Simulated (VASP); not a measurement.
# Mg (R-3m) in VASP: single point with PBEsol

Aim: the single point of Mg with PBEsol.

Program: VASP 6.6.1. These are calculated values, not measurements. Logs are shortened: lines on timing, memory, paths and dates and some standing lists are left out, and cuts for length are marked.

## 1. The cell of the first run

The structure is trigonal, space group R-3m (No. 166). Conventional cell: a = 3.185 Å, b = 3.185 Å, c = 23.134 Å, α = 90.00°, β = 90.00°, γ = 120.00°. Mg (site symmetry -3m) has 12 Mg at 3.16 to 3.18 Å within 4.2 Å. Within 4.1 Å of Mg (site symmetry 3m) lie 12 Mg at 3.15 to 3.18 Å.

## 2. Single point, PBEsol

Input file INCAR:

```
  PREC = Accurate
  ENCUT = 600
  EDIFF = 1E-6
  ISMEAR = -1
  SIGMA = 0.1
  LREAL = False
  LASPH = True
  NELM = 120
  ALGO = Normal
  ISIF = 2
  LWAVE = False
  LCHARG = True
  GGA = PS
  LELF = True
  LVHAR = True
  NBANDS = 10
  GGA_COMPAT = False
```

Input file KPOINTS:

```
Automatic mesh
0
Gamma
  9 9 9
```

Input file POSCAR:

```
Mg
1.0
    1.5922657934      0.9192949175      7.7113488940
   -1.5922657934      0.9192949175      7.7113488940
    0.0000000000     -1.8385903358      7.7113488343
Mg
3
Direct
    0.0000000000      0.0000000000      0.0000000000
    0.2220192857      0.2220192857      0.2220192857
    0.7779807143      0.7779807143      0.7779807143
```

Potentials or basis: VASP PAW PBE potentials, release 64 (Mg).

Command:

```sh
$ cat potpaw_PBE.64/Mg/POTCAR > POTCAR
$ mpirun -np 1 vasp_std > vasp.out
```

OUTCAR:

```text
PREC = Accurate
   ENCUT = 600
   EDIFF = 1E-6
   ISMEAR = -1
   LREAL = False
   LASPH = True
   NELM = 120
   ISIF = 2
   GGA = PS

 ion  position               nearest neighbor table
   1  0.000  0.000  0.000-   3 3.16   2 3.16   3 3.16   3 3.16   2 3.16   2 3.16
   2  0.222  0.222  0.222-   3 3.15   3 3.15   3 3.15   1 3.16   1 3.16   1 3.16
   3  0.778  0.778  0.778-   2 3.15   2 3.15   2 3.15   1 3.16   1 3.16   1 3.16

  LATTYP: Found a trigonal (rhomboedric) cell.
 ALAT       =     7.9275037223
 COS(alpha) =     0.9193158521

  Lattice vectors:

 A1 = (   1.5922657934,   0.9192949175,   7.7113488940)
 A2 = (  -1.5922657934,   0.9192949175,   7.7113488940)
 A3 = (   0.0000000000,  -1.8385903358,   7.7113488343)

Analysis of symmetry for initial positions (statically):
=====================================================================
 Subroutine PRICEL returns:
 Original cell was already a primitive cell.

 Routine SETGRP: Setting up the symmetry group for a
 trigonal (rhombohedral) supercell.

 Subroutine GETGRP returns: Found 12 space group operations
 (whereof 12 operations were pure point group operations)
 out of a pool of 12 trial point group operations.

The static configuration has the point symmetry D_3d.

Analysis of symmetry for dynamics (positions and initial velocities):
=====================================================================
 Subroutine PRICEL returns:
 Original cell was already a primitive cell.

 Routine SETGRP: Setting up the symmetry group for a
 trigonal (rhombohedral) supercell.

 Subroutine GETGRP returns: Found 12 space group operations
 (whereof 12 operations were pure point group operations)
 out of a pool of 12 trial point group operations.

The dynamic configuration has the point symmetry D_3d.

 Subroutine INISYM returns: Found 12 space group operations
 (whereof 12 operations are pure point group operations),
 and found     1 'primitive' translations

----------------------------------------------------------------------------------------

                                     Primitive cell

  volume of cell :      67.7255

  direct lattice vectors                    reciprocal lattice vectors
     1.592265793  0.919294918  7.711348894     0.314017925  0.181298332  0.043226337
    -1.592265793  0.919294918  7.711348894    -0.314017925  0.181298332  0.043226337
     0.000000000 -1.838590336  7.711348834     0.000000000 -0.362596668  0.043226325

  length of vectors
     7.927503722  7.927503722  7.927503722     0.365164153  0.365164153  0.365164153

  position of ions in fractional coordinates (direct lattice)
     0.000000000  0.000000000  0.000000000
     0.222019286  0.222019286  0.222019286
     0.777980714  0.777980714  0.777980714

  ion indices of the primitive-cell ions
   primitive index   ion index
                 1           1
                 2           2
                 3           3

----------------------------------------------------------------------------------------

 KPOINTS: Automatic mesh

Automatic generation of k-mesh.
 Grid dimensions read from file:
 generate k-points for:    9    9    9

 Generating k-lattice:

  Cartesian coordinates                     Fractional coordinates (reciprocal lattice)
     0.034890881  0.020144259  0.004802926     0.111111111  0.000000000  0.000000000
    -0.034890881  0.020144259  0.004802926     0.000000000  0.111111111  0.000000000
     0.000000000 -0.040288519  0.004802925     0.000000000  0.000000000  0.111111111

  Length of vectors
     0.040573795  0.040573795  0.040573795

  Shift w.r.t. Gamma in fractional coordinates (k-lattice)
     0.000000000  0.000000000  0.000000000

 Subroutine IBZKPT returns following result:
 ===========================================

 Found     85 irreducible k-points:

 Following reciprocal coordinates:
            Coordinates               Weight
  0.000000  0.000000  0.000000      1.000000
  0.111111  0.000000  0.000000      6.000000
  0.222222  0.000000  0.000000      6.000000
  0.333333 -0.000000  0.000000      6.000000
  0.444444  0.000000  0.000000      6.000000
  0.111111  0.111111  0.000000      6.000000
[... 16 lines left out ...]
 -0.333333  0.333333  0.000000      6.000000
  0.444444  0.444444  0.000000      6.000000
 [... further k-points ...]
   k-points           NKPTS =     85   k-points in BZ     NKDIM =     85   number of bands    NBANDS=     10
   number of dos      NEDOS =    301   number of ions     NIONS =      3
   total plane-waves  NPLWV = 262144
   dimension x,y,z NGX =    64 NGY =   64 NGZ =   64
   dimension x,y,z NGXF=   128 NGYF=  128 NGZF=  128
   ions per type =               3
   NGX,Y,Z   is equivalent  to a cutoff of  13.42, 13.42, 13.42 a.u.
   NGXF,Y,Z  is equivalent  to a cutoff of  26.84, 26.84, 26.84 a.u.
 SYSTEM =  unknown system
   PREC   = accura    normal or accurate (medium, high low for compatibility)
   ISTART =      0    job   : 0-new  1-cont  2-samecut
   ICHARG =      2    charge: 1-file 2-atom 10-const
   ISPIN  =      1    spin polarized calculation?
   LNONCOLLINEAR =      F non collinear calculations
   LSORBIT =      F    spin-orbit coupling
   LASPH  =      T    aspherical Exc in radial PAW
   ENCUT  =  600.0 eV  44.10 Ry    6.64 a.u.  15.83 15.83 15.83*2*pi/ulx,y,z
   NELM   =    120;   NELMIN=  2; NELMDL= -5     # of ELM steps
   EDIFF  = 0.1E-05   stopping-criterion for ELM
   LREAL  =      F    real-space projection
   EDIFFG = 0.1E-04   stopping-criterion for IOM
   NSW    =      0    number of steps for IOM
   IBRION =     -1    ionic relax: 0-MD 1-quasi-New 2-CG
   NFREE  =      0    steps in history (QN), initial steepest desc. (CG)
   ISIF   =      2    stress and relaxation
   ISYM   =      2    0-nonsym 1-usesym 2-fastsym
   POTIM  = 0.5000    time-step for ionic-motion
   TEBEG  =    0.0;   TEEND  =   0.0 temperature during run
   PSTRESS=    0.0 pullay stress
   NELECT =       6.0000    total number of electrons
   NUPDOWN=      -1.0000    fix difference up-down
   EMIN   =  10.00;   EMAX   =-10.00  energy-range for DOS
   EFERMI =   0.00;   METHOD = LEGACY
   ISMEAR =    -1;   SIGMA  =   0.10  broadening in eV -4-tet -1-fermi 0-gaus
   EFERMI_NEDOS =   21; number of points for ismear=-14 and -15
   IALGO  =     38    algorithm
   IMIX   =      4    mixing-type and parameters
     AMIX     =   0.40;   BMIX     =  1.00
     AMIX_MAG =   1.60;   BMIX_MAG =  1.00
  volume/ion in A,a.u.               =      22.58       152.34
  Fermi-wavevector in a.u.,A,eV,Ry     =   0.729807  1.379135  7.246706  0.532618
  Thomas-Fermi vector in A             =   1.821620
   LORBIT       =      0    0 simple, 1 ext, 2 COOP (PROOUT), +10 PAW based schemes
   GGA     = PS    functional components
   LHFCALC =     F    Hartree Fock is set to
   AEXX    =    0.0000 exact exchange contribution
   IVDW    =     0    specifies the selected vdW correction
   LEPSILON=     F    determine dielectric tensor
   LRPA    =     F    only Hartree local field effects (RPA)
 non-spin polarized calculation
  energy-cutoff  :      600.00
  volume of cell :       67.73
 maximum number of plane-waves:      2279
   NGX = 31   NGY = 31   NGZ = 31

 number of electron       6.0000000 magnetization

 Free energy of the ion-electron system (eV)
  ---------------------------------------------------
  ext. energy  EPLUGINS =         0.00000000
  ---------------------------------------------------
  free energy    TOTEN  =        -5.16922893 eV

  energy without entropy =       -5.12673608  energy(sigma->0) =       -5.14798250

 E-fermi :   2.6493     XC(G=0):  -8.5866

 val. band max:        2.6251438663   @ k =   0.4444   0.4444   0.0000
 cond. band min:       2.6495200239   @ k =  -0.2222   0.3333   0.2222
 fundamental gap:      0.0243761576
 Fermi energy:         2.6492641756

 k-point     1 :       0.0000    0.0000    0.0000
  band No.  band energies     occupation
      1      -4.3225      2.00000
      2      -1.8236      2.00000
      3      -1.8125      2.00000
      4       5.3975      0.00000
      5       5.4010      0.00000
      6      13.8464      0.00000
      7      13.8465      0.00000
      8      13.9899      0.00000
      9      13.9901      0.00000
     10      14.2307      0.00000

 k-point     2 :       0.1111    0.0000    0.0000
  band No.  band energies     occupation
      1      -4.0744      2.00000
      2      -1.7594      2.00000
      3      -1.3943      2.00000
      4       5.2696      0.00000
      5       5.9558      0.00000
      6      10.7216      0.00000
      7      11.5748      0.00000
      8      12.3605      0.00000
      9      12.9085      0.00000
     10      13.0350      0.00000

 k-point     3 :       0.2222    0.0000    0.0000
  band No.  band energies     occupation
      1      -3.3339      2.00000
      2      -1.2191      2.00000
      3      -0.4956      2.00000
      4       5.5063      0.00000
      5       6.8210      0.00000
      6       7.5436      0.00000
      7       8.5374      0.00000
      8      10.5020      0.00000
      9      11.2003      0.00000
     10      11.5992      0.00000

 k-point     4 :       0.3333   -0.0000    0.0000
  band No.  band energies     occupation
      1      -2.1127      2.00000
      2      -0.2080      2.00000
      3       0.8572      2.00000
      4       4.2370      0.00000
      5       5.5371      0.00000
      6       6.6406      0.00000
      7       7.5813      0.00000
      8       8.4072      0.00000
      9      10.4527      0.00000
     10      10.6949      0.00000
[... 222 lines left out ...]
 k-point    22 :      -0.4444    0.3333   -0.0000
  band No.  band energies     occupation
      1       0.4264      2.00000
      2       1.3770      1.99999
      3       2.5526      1.44889
      4       3.2910      0.00326
      5       4.0224      0.00000
      6       4.5821      0.00000
      7       6.4114      0.00000
      8       6.9419      0.00000
      9       6.9922      0.00000
     10       7.6796      0.00000

 k-point    23 :      -0.3333    0.3333    0.0000
  band No.  band energies     occupation
      1       2.0432      1.99535
      2       2.2608      1.95972
      3       2.3283      1.92237
      4       2.7833      0.41498
      5       3.3131      0.00261
      6       4.5878      0.00000
      7       4.7684      0.00000
      8       6.1332      0.00000
      9       6.6954      0.00000
     10       8.6123      0.00000

 k-point    24 :       0.4444    0.4444    0.0000
  band No.  band energies     occupation
      1      -0.2721      2.00000
      2       0.6940      2.00000
      3       1.8811      1.99908
      4       2.6251      1.12002
      5       3.6265      0.00011
      6       6.0706      0.00000
      7       6.4715      0.00000
      8       7.8047      0.00000
      9       9.6333      0.00000
     10      10.8609      0.00000

 [... further k-points ...]

------------------------ aborting loop because EDIFF is reached ----------------------------------------

  FORCE on cell =-STRESS in cart. coord.  units (eV):
  Direction    XX          YY          ZZ          XY          YZ          ZX
  --------------------------------------------------------------------------------------
  -------------------------------------------------------------------------------------
  Total       -0.0255396     -0.0255396     -0.0045381      0.0000000     -0.0000000     -0.0000000
  in kB       -0.6041883     -0.6041883     -0.1073570      0.0000000     -0.0000000     -0.0000000
  external PRESSURE =      -0.4385779 kB  Pullay stress =       0.0000000 kB

 VOLUME and BASIS-vectors are now :
 -----------------------------------------------------------------------------
  energy-cutoff  :      600.00
  volume of cell :       67.73
      direct lattice vectors                 reciprocal lattice vectors
     1.592265793  0.919294918  7.711348894     0.314017925  0.181298332  0.043226337
    -1.592265793  0.919294918  7.711348894    -0.314017925  0.181298332  0.043226337
     0.000000000 -1.838590336  7.711348834     0.000000000 -0.362596668  0.043226325

 POSITION                                       TOTAL-FORCE (eV/Angst)
 -----------------------------------------------------------------------------------
      0.00000      0.00000      0.00000         0.000000     -0.000000      0.000000
      0.00000     -0.00000      5.13620         0.000000      0.000000     -0.000128
      0.00000     -0.00000     17.99784         0.000000     -0.000000      0.000128
 -----------------------------------------------------------------------------------
    total drift:                               -0.000000     -0.000000      0.000000

  FREE ENERGIE OF THE ION-ELECTRON SYSTEM (eV)
  ---------------------------------------------------
  free  energy   TOTEN  =        -5.1692289311 eV

  energy  without entropy=       -5.1267360758  energy(sigma->0) =       -5.14798250
```

Wall time 5.3 min (1 thread of Intel Xeon 8481C, shared host); peak memory 0.54 GiB.

Results:

| Item | Value |
| --- | --- |
| Free energy | -5.1692 eV |
| Pressure | 0.0 GPa |
| Band gap on the k mesh | zero (bands 3 and 4 overlap by 1.69 eV) |

Caveat: the PAW data sets were made with another functional, which shifts forces and pressure a little.

The gap in the log of VASP goes by the Fermi energy; the results here count the filled bands.